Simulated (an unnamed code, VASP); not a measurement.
**TiO2 in VASP and in the unnamed code**

The input INCAR:

```
PREC = Accurate
ENCUT = 520
EDIFF = 1E-6
ISMEAR = 0
SIGMA = 0.05
LREAL = False
LASPH = True
NELM = 150
ALGO = Normal
ISIF = 2
LWAVE = False
LCHARG = False
LMAXMIX = 4
LDAU = True
LDAUTYPE = 2
LDAUL = 2 -1
LDAUU = 4 0
LDAUJ = 0 0
LDAUPRINT = 1
GGA = PE
IVDW = 12
NBANDS = 19
```

File KPOINTS:

```
regular mesh
0
Gamma
  12 12 12
```

Contents of POSCAR:

```
TiO2
1.0
    1.5314273749      0.8841700071      4.1549666585
   -1.5314273749      0.8841700071      4.1549666585
    0.0000000000     -1.7683400143      4.1549666585
Ti O
1 2
Direct
    0.0000000000      0.0000000000      0.0000000000
    0.6017580785      0.6017580785      0.6017580785
    0.3982419215      0.3982419215      0.3982419215
```

Input for the unnamed code:

```yaml
crystal:
  lattice:
    - [1.5314273749, 0.8841700071, 4.1549666585]
    - [-1.5314273749, 0.8841700071, 4.1549666585]
    - [0.0, -1.7683400143, 4.1549666585]
  atoms:
    - { symbol: Ti, position: [0.0, 0.0, 0.0] }
    - { symbol: O, position: [0.6017580785, 0.6017580785, 0.6017580785] }
    - { symbol: O, position: [0.3982419215, 0.3982419215, 0.3982419215] }
basis:
  ecutwfc: 520.0
kpoints:
  mp_grid: { grid: [12, 12, 12] }
hamiltonian:
  xc: pbe
  pseudopotentials: { kind: paw, paw: { folder: soft_1 } }
  dispersion: d3bj
  hubbard: { sites: [{ species: Ti, l: d, u_eff: 4.0 }] }
scf:
  occupations: { method: gaussian, width: 0.05 }
output:
  forces: true
  stress: true
  eigenvalues: true
  write_density: true
  write_potential: true
  elf: true
  volumetric_format: npy
```

Alike in both runs: task single point; functional PBE; dispersion D3(BJ); k mesh 12 × 12 × 12; occupations gaussian, width 0.05 eV; no spin polarisation; Hubbard terms Ti d U = 4.0 eV.

```csv
,VASP,unnamed code
version,VASP 6.6.1,unnamed code
potentials or method,"VASP PAW PBE potentials, release 64 (Ti_sv, O)","scalar-relativistic, plane waves, PAW"
plane-wave cutoff (eV),520,520
valence electrons in the cell,24,24
```

|  | VASP | unnamed code | unnamed code less VASP |
| --- | --- | --- | --- |
| gap on the k mesh at the Fermi level (eV) | 2.58 | 2.57 | -0.013 |
| least direct gap on the mesh (eV) | 3.05 | 2.98 | -0.069 |
| pressure (GPa) | 18.5 | 14.0 | -4.53 |
| traceless stress, the component that is largest in VASP (GPa) | 10.54 | 12.26 | +1.723 |
| rms of the force components (eV/Å) | 1.073 | 0.890 | -0.1834 |

The programs project onto different local orbitals, so the same U acts differently, and such runs can settle in different states. Atom by atom the forces differ by 0.183 eV/Å (rms over components).

Run times:

- unnamed code: 24 s of wall time on 1 thread of an Arm Neoverse N1, started by `dft run input.yaml --threads 1 --pin off --max-ram 2048MiB --backend cpu --events-out ev --progress --plain --runs-dir out`.

Each run was timed once on a shared host, so it is rough. A run may also have computed things that aren't shown. The unnamed code was a development build.
